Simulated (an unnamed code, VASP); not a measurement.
# SnSe2 in VASP and in the unnamed code

```
Sn Se
1.0
     3.91327    0.00000    0.00000
    -1.95663    3.38899    0.00000
     0.00000    0.00000    8.29547
Sn Se
1 2
Cartesian
  0.0000 0.0000 0.0000
  0.0000 2.2593 1.5962
  1.9566 1.1297 6.6993
```

Alike in both runs: functional RPBE; k mesh 12 × 12 × 4; no spin polarisation.

The unnamed code relaxed the structure, and its values are those at the end. VASP's run is a single point on that final structure, the one shown.

```csv
,VASP,unnamed code
version,VASP 6.6.1,unnamed code
potentials or method,"VASP PAW PBE potentials, release 64 (Sn_d, Se), cutoff 520 eV","plane waves, PAW"
occupations,"gaussian, width 0.01 eV",fixed
valence electrons in the cell,26,46
```

```tsv
	VASP	unnamed code	unnamed code less VASP
pressure (GPa)	0.0	0.0	-0.03
rms of the force components (eV/Å)	0.009	0.004	-0.0048
```

VASP's potentials were made for PBE, not for RPBE. VASP's potentials hold 26 valence electrons a cell and the unnamed code's 46, so a difference there can come from the potentials and not from the codes.
